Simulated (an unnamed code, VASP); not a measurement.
**Pt in VASP and in the unnamed code**

INCAR

```
SYSTEM = Pt
PREC = Accurate ; ENCUT = 520
EDIFF = 1E-7 ; ISMEAR = 0
SIGMA = 0.15 ; LREAL = .FALSE.
LASPH = .TRUE. ; NELM = 60
ALGO = Fast ; ISIF = 2
LWAVE = .FALSE. ; LCHARG = .FALSE.
GGA = PS ; NBANDS = 11
```

The input KPOINTS:

```
regular mesh
0
G
  22 22 22
  0 0 0
```

POSCAR

```
Pt
1.0
   -1.5842200000      1.5842200000      1.6079833000
    1.5842200000     -1.5842200000      1.6079833000
    1.5842200000      1.5842200000     -1.6079833000
Pt
1
Direct
    0.0000000000      0.0000000000      0.0000000000
```

Input for the unnamed code:

```yaml
crystal:
  lattice:
    - [-1.58422, 1.58422, 1.6079833]
    - [1.58422, -1.58422, 1.6079833]
    - [1.58422, 1.58422, -1.6079833]
  atoms:
    - { symbol: Pt, position: [0.0, 0.0, 0.0] }
basis:
  ecutwfc: 420
kpoints:
  mp_grid: { grid: [22, 22, 22] }
hamiltonian:
  xc: pbesol
scf:
  occupations: { method: gaussian, width: 0.15 }
output:
  forces: true
  stress: true
  eigenvalues: true
```

Change from the starting cell: strain +0.000 along x and y, +0.015 along z, atoms carried along.

Alike in both runs: task single point; functional PBEsol; k mesh 22 × 22 × 22; occupations gaussian, width 0.15 eV; no spin polarisation.

|  | VASP | unnamed code |
| --- | --- | --- |
| version | VASP 6.6.1 | unnamed code |
| potentials or method | VASP PAW PBE potentials, release 64 (Pt) | scalar-relativistic, plane waves, PAW |
| plane-wave cutoff (eV) | 520 | 420 |
| valence electrons in the cell | 10 | 18 |

|  | VASP | unnamed code | unnamed code less VASP |
| --- | --- | --- | --- |
| gap on the k mesh at the Fermi level (eV) | none | none | - |
| pressure (GPa) | -14.3 | -14.0 | +0.33 |
| traceless stress, the component that is largest in VASP (GPa) | 0.91 | 0.91 | +0.002 |

VASP's potentials were made for PBE, not for PBEsol. A gap of «none» marks a metal or a gap that the smearing closes. VASP's potentials hold 10 valence electrons a cell and the unnamed code's 18, so a difference there can come from the potentials and not from the codes.

Spin-orbit coupling is off throughout.

How long it took:

- unnamed code: 9.2 s of wall time on 1 thread of an Intel Xeon Platinum 8259CL (Skylake/Cascade Lake), started by `dft run input.yaml --threads 1 --pin off --max-ram 2560MiB --backend cpu --events-out ev --progress --plain --runs-dir out`.

Each run was timed once on a host shared with other jobs, which can slow it. A run may also have computed things that aren't shown. The unnamed code was a development build.
